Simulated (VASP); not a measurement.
Write the native input for VASP 6.6.1 that does the following.

```yaml
Task: single point
Functional: LDA
Potentials_or_basis: VASP PAW LDA potentials, release 64 (Al, Ga_d, N)
Cutoff: 600 eV
k_mesh: 6 × 6 × 6
Occupations: gaussian, width 0.05 eV
Spin: no spin polarisation
Dipole_correction: no
Further_INCAR_settings: ALGO = Normal; EDIFF = 1e-06; NBANDS = 41
```

The structure of AlGa3N4 lies in POSCAR:

```
AlGa3N4
1.0
    4.2939496006     -0.1549363258     -0.1549363258
   -0.1549363258      4.2939496006     -0.1549363258
   -0.1549363258     -0.1549363258      4.2939496006
Al Ga N
1 3 4
Direct
    0.0000000000      0.0000000000      0.0000000000
    0.5000000000      0.5000000000      0.0000000000
    0.5000000000      0.0000000000      0.5000000000
    0.0000000000      0.5000000000      0.5000000000
    0.7548078379      0.7548078379      0.2451921621
    0.7548078379      0.2451921621      0.7548078379
    0.2451921621      0.7548078379      0.7548078379
    0.2451921621      0.2451921621      0.2451921621
```

The input as run:

INCAR

```
PREC = Accurate
ENCUT = 600
EDIFF = 1E-6
ISMEAR = 0
SIGMA = 0.05
LREAL = F
LASPH = T
NELM = 120
ALGO = Normal
ISIF = 2
LWAVE = F
LCHARG = T
GGA = CA
LELF = T
LVHAR = T
NBANDS = 41
GGA_COMPAT = F
```

KPOINTS

```
Automatic mesh
0
Gamma
  6 6 6
```

Potentials or basis: VASP PAW LDA potentials, release 64 (Al, Ga_d, N).

The run is started by

```console
$ cat potpaw_LDA.64/Al/POTCAR potpaw_LDA.64/Ga_d/POTCAR potpaw_LDA.64/N/POTCAR > POTCAR
$ mpirun -np 1 vasp_std > vasp.out
```

Results of the run:

The pressure is 30.0 GPa and the largest force is 2.844 eV/Å. The band gap on the k mesh is 2.70 eV.

Caveat: the cell stands under pressure; forces of over 1 eV/Å act on the atoms, so gaps and moduli don't describe the material at rest.

Wall time 100 s on 1 thread of Intel Xeon 8481C (shared host), peak memory 0.24 GiB.
